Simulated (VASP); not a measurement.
# Al (P6_3/mmc) in VASP: single point with PBEsol

Aim: the single point of Al with PBEsol.

All numbers are computed with VASP 6.6.1; they aren't measurements. Logs are shortened: lines on timing, memory, paths and dates and some standing lists are left out, and cuts for length are marked.

**1. The cell of the first run**

The structure is hexagonal, space group P6_3/mmc (No. 194). Conventional cell: a = 2.900 Å, b = 2.900 Å, c = 4.637 Å, α = 90.00°, β = 90.00°, γ = 120.00°. Al (site symmetry -6m2) has 12 Al at 2.86 to 2.90 Å within 3.8 Å.

This isn't the form of Al at room conditions, which is fcc.

**2. Single point, PBEsol**

File INCAR:

```
SYSTEM = Al
ALGO = Normal
EDIFF = 1E-6
ENCUT = 500
GGA = PS
GGA_COMPAT = .False.
ISIF = 2
ISMEAR = 0
LASPH = .True.
LCHARG = .False.
LREAL = .False.
LWAVE = .False.
NBANDS = 10
NELM = 120
PREC = Accurate
SIGMA = 0.15
```

File KPOINTS:

```
k-points
0
Gamma
  24 24 14
  0 0 0
```

File POSCAR:

```
Al
1.0
    2.8999457155      0.0000000000      0.0000000000
   -1.4499728577      2.5114266592      0.0000000000
    0.0000000000      0.0000000000      4.6373174459
Al
2
Direct
    0.6666666667      0.3333333333      0.7500000000
    0.3333333333      0.6666666667      0.2500000000
```

Potentials or basis: VASP PAW PBE potentials, release 64 (Al).

Command:

```console
$ cat potpaw_PBE.64/Al/POTCAR > POTCAR
$ mpirun -np 1 vasp_std > vasp.out
```

OUTCAR:

```text
SYSTEM = Al
   EDIFF = 1E-6
   ENCUT = 500
   GGA = PS
   ISIF = 2
   ISMEAR = 0
   LASPH = .True.
   LREAL = .False.
   NELM = 120
   PREC = Accurate

 ion  position               nearest neighbor table
   1  0.667  0.333  0.750-   2 2.86   2 2.86   2 2.86   2 2.86   2 2.86   2 2.86
   2  0.333  0.667  0.250-   1 2.86   1 2.86   1 2.86   1 2.86   1 2.86   1 2.86

  LATTYP: Found a hexagonal cell.
 ALAT       =     2.8999457155
 C/A-ratio  =     1.5991049147

  Lattice vectors:

 A1 = (   2.8999457155,   0.0000000000,   0.0000000000)
 A2 = (  -1.4499728577,   2.5114266592,   0.0000000000)
 A3 = (   0.0000000000,   0.0000000000,   4.6373174459)

Analysis of symmetry for initial positions (statically):
=====================================================================
 Subroutine PRICEL returns:
 Original cell was already a primitive cell.

 Routine SETGRP: Setting up the symmetry group for a
 hexagonal supercell.

 Subroutine GETGRP returns: Found 24 space group operations
 (whereof 12 operations were pure point group operations)
 out of a pool of 24 trial point group operations.

The static configuration has the point symmetry D_3d.
 The point group associated with its full space group is D_6h.

Analysis of symmetry for dynamics (positions and initial velocities):
=====================================================================
 Subroutine PRICEL returns:
 Original cell was already a primitive cell.

 Routine SETGRP: Setting up the symmetry group for a
 hexagonal supercell.

 Subroutine GETGRP returns: Found 24 space group operations
 (whereof 12 operations were pure point group operations)
 out of a pool of 24 trial point group operations.

The dynamic configuration has the point symmetry D_3d.
 The point group associated with its full space group is D_6h.

 Subroutine INISYM returns: Found 24 space group operations
 (whereof 12 operations are pure point group operations),
 and found     1 'primitive' translations

----------------------------------------------------------------------------------------

                                     Primitive cell

  volume of cell :      33.7736

  direct lattice vectors                    reciprocal lattice vectors
     2.899945715  0.000000000  0.000000000     0.344834041  0.199090026  0.000000000
    -1.449972858  2.511426659  0.000000000     0.000000000  0.398180053  0.000000000
     0.000000000  0.000000000  4.637317446     0.000000000  0.000000000  0.215641912

  length of vectors
     2.899945715  2.899945715  4.637317446     0.398180053  0.398180053  0.215641912

  position of ions in fractional coordinates (direct lattice)
     0.666666667  0.333333333  0.750000000
     0.333333333  0.666666667  0.250000000

  ion indices of the primitive-cell ions
   primitive index   ion index
                 1           1
                 2           2

----------------------------------------------------------------------------------------

 KPOINTS: k-points

Automatic generation of k-mesh.
 Grid dimensions read from file:
 generate k-points for:   24   24   14

 Generating k-lattice:

  Cartesian coordinates                     Fractional coordinates (reciprocal lattice)
     0.014368085  0.008295418  0.000000000     0.041666667  0.000000000  0.000000000
     0.000000000  0.016590836  0.000000000     0.000000000  0.041666667  0.000000000
     0.000000000  0.000000000  0.015402994     0.000000000  0.000000000  0.071428571

  Length of vectors
     0.016590836  0.016590836  0.015402994

  Shift w.r.t. Gamma in fractional coordinates (k-lattice)
     0.000000000  0.000000000  0.000000000

 Subroutine IBZKPT returns following result:
 ===========================================

 Found    488 irreducible k-points:

 Following reciprocal coordinates:
            Coordinates               Weight
  0.000000  0.000000  0.000000      1.000000
  0.041667  0.000000  0.000000      6.000000
  0.083333  0.000000  0.000000      6.000000
  0.125000  0.000000  0.000000      6.000000
  0.166667  0.000000  0.000000      6.000000
  0.208333  0.000000  0.000000      6.000000
[... 16 lines left out ...]
  0.416667  0.041667  0.000000     12.000000
  0.458333  0.041667  0.000000     12.000000
 [... further k-points ...]
   k-points           NKPTS =    488   k-points in BZ     NKDIM =    488   number of bands    NBANDS=     10
   number of dos      NEDOS =    301   number of ions     NIONS =      2
   total plane-waves  NPLWV =  20736
   dimension x,y,z NGX =    24 NGY =   24 NGZ =   36
   dimension x,y,z NGXF=    48 NGYF=   48 NGZF=   72
   ions per type =               2
   NGX,Y,Z   is equivalent  to a cutoff of  13.76, 13.76, 12.91 a.u.
   NGXF,Y,Z  is equivalent  to a cutoff of  27.52, 27.52, 25.81 a.u.
 SYSTEM =  Al
   PREC   = accura    normal or accurate (medium, high low for compatibility)
   ISTART =      0    job   : 0-new  1-cont  2-samecut
   ICHARG =      2    charge: 1-file 2-atom 10-const
   ISPIN  =      1    spin polarized calculation?
   LNONCOLLINEAR =      F non collinear calculations
   LSORBIT =      F    spin-orbit coupling
   LASPH  =      T    aspherical Exc in radial PAW
   ENCUT  =  500.0 eV  36.75 Ry    6.06 a.u.   5.29  5.29  8.45*2*pi/ulx,y,z
   NELM   =    120;   NELMIN=  2; NELMDL= -5     # of ELM steps
   EDIFF  = 0.1E-05   stopping-criterion for ELM
   LREAL  =      F    real-space projection
   EDIFFG = 0.1E-04   stopping-criterion for IOM
   NSW    =      0    number of steps for IOM
   IBRION =     -1    ionic relax: 0-MD 1-quasi-New 2-CG
   NFREE  =      0    steps in history (QN), initial steepest desc. (CG)
   ISIF   =      2    stress and relaxation
   ISYM   =      2    0-nonsym 1-usesym 2-fastsym
   POTIM  = 0.5000    time-step for ionic-motion
   TEBEG  =    0.0;   TEEND  =   0.0 temperature during run
   PSTRESS=    0.0 pullay stress
   NELECT =       6.0000    total number of electrons
   NUPDOWN=      -1.0000    fix difference up-down
   EMIN   =  10.00;   EMAX   =-10.00  energy-range for DOS
   EFERMI =   0.00;   METHOD = LEGACY
   ISMEAR =     0;   SIGMA  =   0.15  broadening in eV -4-tet -1-fermi 0-gaus
   EFERMI_NEDOS =   21; number of points for ismear=-14 and -15
   IALGO  =     38    algorithm
   IMIX   =      4    mixing-type and parameters
     AMIX     =   0.40;   BMIX     =  1.00
     AMIX_MAG =   1.60;   BMIX_MAG =  1.00
  volume/ion in A,a.u.               =      16.89       113.96
  Fermi-wavevector in a.u.,A,eV,Ry     =   0.920307  1.739129 11.523665  0.846965
  Thomas-Fermi vector in A             =   2.045598
   LORBIT       =      0    0 simple, 1 ext, 2 COOP (PROOUT), +10 PAW based schemes
   GGA     = PS    functional components
   LHFCALC =     F    Hartree Fock is set to
   AEXX    =    0.0000 exact exchange contribution
   IVDW    =     0    specifies the selected vdW correction
   LEPSILON=     F    determine dielectric tensor
   LRPA    =     F    only Hartree local field effects (RPA)
 non-spin polarized calculation
 Gauss-broadening in eV      SIGMA  =   0.15
  energy-cutoff  :      500.00
  volume of cell :       33.77
 maximum number of plane-waves:       870
 NGX is ok and might be reduce to    24

 number of electron       6.0000000 magnetization

 Free energy of the ion-electron system (eV)
  ---------------------------------------------------
  ext. energy  EPLUGINS =         0.00000000
  ---------------------------------------------------
  free energy    TOTEN  =        -8.10951366 eV

  energy without entropy =       -8.09927470  energy(sigma->0) =       -8.10439418

 E-fermi :   7.7082     XC(G=0): -10.1736

 val. band max:        7.7030926043   @ k =   0.2083   0.0417   0.2143
 cond. band min:       7.7187943461   @ k =   0.0000   0.0000   0.2857
 fundamental gap:      0.0157017419
 Fermi energy:         7.7081901504

 k-point     1 :       0.0000    0.0000    0.0000
  band No.  band energies     occupation
      1      -3.2628      2.00000
      2       3.3232      2.00000
      3       3.6182      2.00000
      4      17.7325      0.00000
      5      17.7325      0.00000
      6      18.2783      0.00000
      7      18.2783      0.00000
      8      19.8824      0.00000
      9      21.1787      0.00000
     10      22.2891      0.00000

 k-point     2 :       0.0417    0.0000    0.0000
  band No.  band energies     occupation
      1      -3.2221      2.00000
      2       3.3609      2.00000
      3       3.6580      2.00000
      4      16.7780      0.00000
      5      17.1510      0.00000
      6      18.2895      0.00000
      7      18.9312      0.00000
      8      20.3329      0.00000
      9      21.5738      0.00000
     10      22.0452      0.00000

 k-point     3 :       0.0833    0.0000    0.0000
  band No.  band energies     occupation
      1      -3.1000      2.00000
      2       3.4741      2.00000
      3       3.7774      2.00000
      4      15.3246      0.00000
      5      16.4319      0.00000
      6      17.8343      0.00000
      7      19.8640      0.00000
      8      20.7556      0.00000
      9      21.0598      0.00000
     10      21.4571      0.00000

 k-point     4 :       0.1250    0.0000    0.0000
  band No.  band energies     occupation
      1      -2.8968      2.00000
      2       3.6628      2.00000
      3       3.9756      2.00000
      4      13.8191      0.00000
      5      15.7705      0.00000
      6      17.2293      0.00000
      7      19.7244      0.00000
      8      19.8417      0.00000
      9      20.8785      0.00000
     10      21.3893      0.00000
[... 222 lines left out ...]
 k-point    22 :       0.3750    0.0417    0.0000
  band No.  band energies     occupation
      1       0.3936      2.00000
      2       5.0210      2.00000
      3       6.7401      2.00000
      4       7.3375      1.99953
      5      11.3797      0.00000
      6      11.5587      0.00000
      7      12.6585      0.00000
      8      15.6413      0.00000
      9      18.5200      0.00000
     10      18.5426      0.00000

 k-point    23 :       0.4167    0.0417    0.0000
  band No.  band energies     occupation
      1       1.1824      2.00000
      2       3.9889      2.00000
      3       7.4685      1.97616
      4       8.0322      0.00225
      5      10.3528      0.00000
      6      10.6641      0.00000
      7      12.4163      0.00000
      8      15.4804      0.00000
      9      18.3648      0.00000
     10      18.4162      0.00000

 k-point    24 :       0.4583    0.0417    0.0000
  band No.  band energies     occupation
      1       2.0350      2.00000
      2       3.0036      2.00000
      3       8.1830      0.00001
      4       8.7872      0.00000
      5       9.4887      0.00000
      6       9.7993      0.00000
      7      12.3150      0.00000
      8      15.4003      0.00000
      9      18.2872      0.00000
     10      18.3529      0.00000

 [... further k-points ...]

------------------------ aborting loop because EDIFF is reached ----------------------------------------

  FORCE on cell =-STRESS in cart. coord.  units (eV):
  Direction    XX          YY          ZZ          XY          YZ          ZX
  --------------------------------------------------------------------------------------
  -------------------------------------------------------------------------------------
  Total       -0.6343950     -0.6343950     -0.2535869     -0.0000000      0.0000000      0.0000000
  in kB      -30.0949162    -30.0949162    -12.0298514     -0.0000000      0.0000000      0.0000000
  external PRESSURE =     -24.0732279 kB  Pullay stress =       0.0000000 kB

 VOLUME and BASIS-vectors are now :
 -----------------------------------------------------------------------------
  energy-cutoff  :      500.00
  volume of cell :       33.77
      direct lattice vectors                 reciprocal lattice vectors
     2.899945715  0.000000000  0.000000000     0.344834041  0.199090026  0.000000000
    -1.449972858  2.511426659  0.000000000     0.000000000  0.398180053  0.000000000
     0.000000000  0.000000000  4.637317446     0.000000000  0.000000000  0.215641912

 POSITION                                       TOTAL-FORCE (eV/Angst)
 -----------------------------------------------------------------------------------
      1.44997      0.83714      3.47799         0.000000     -0.000000      0.000000
     -0.00000      1.67428      1.15933        -0.000000      0.000000      0.000000
 -----------------------------------------------------------------------------------
    total drift:                                0.000000     -0.000000     -0.000000

  FREE ENERGIE OF THE ION-ELECTRON SYSTEM (eV)
  ---------------------------------------------------
  free  energy   TOTEN  =        -8.1095136603 eV

  energy  without entropy=       -8.0992747017  energy(sigma->0) =       -8.10439418
```

Run time: 75 s. Hardware: 1 thread of AMD EPYC 7R43 (Zen 3), shared host; peak memory 0.21 GiB.

Results:

```
Free energy            : -8.1095 eV
Pressure               : -2.4 GPa
Band gap on the k mesh : zero (bands 3 and 4 overlap by 7.69 eV)
```

Stress tensor (GPa, compression positive):
```
-3.01  0.00  0.00
 0.00 -3.01  0.00
 0.00  0.00 -1.20
```

Caveat: the PAW data sets were made with another functional, which shifts forces and pressure a little.
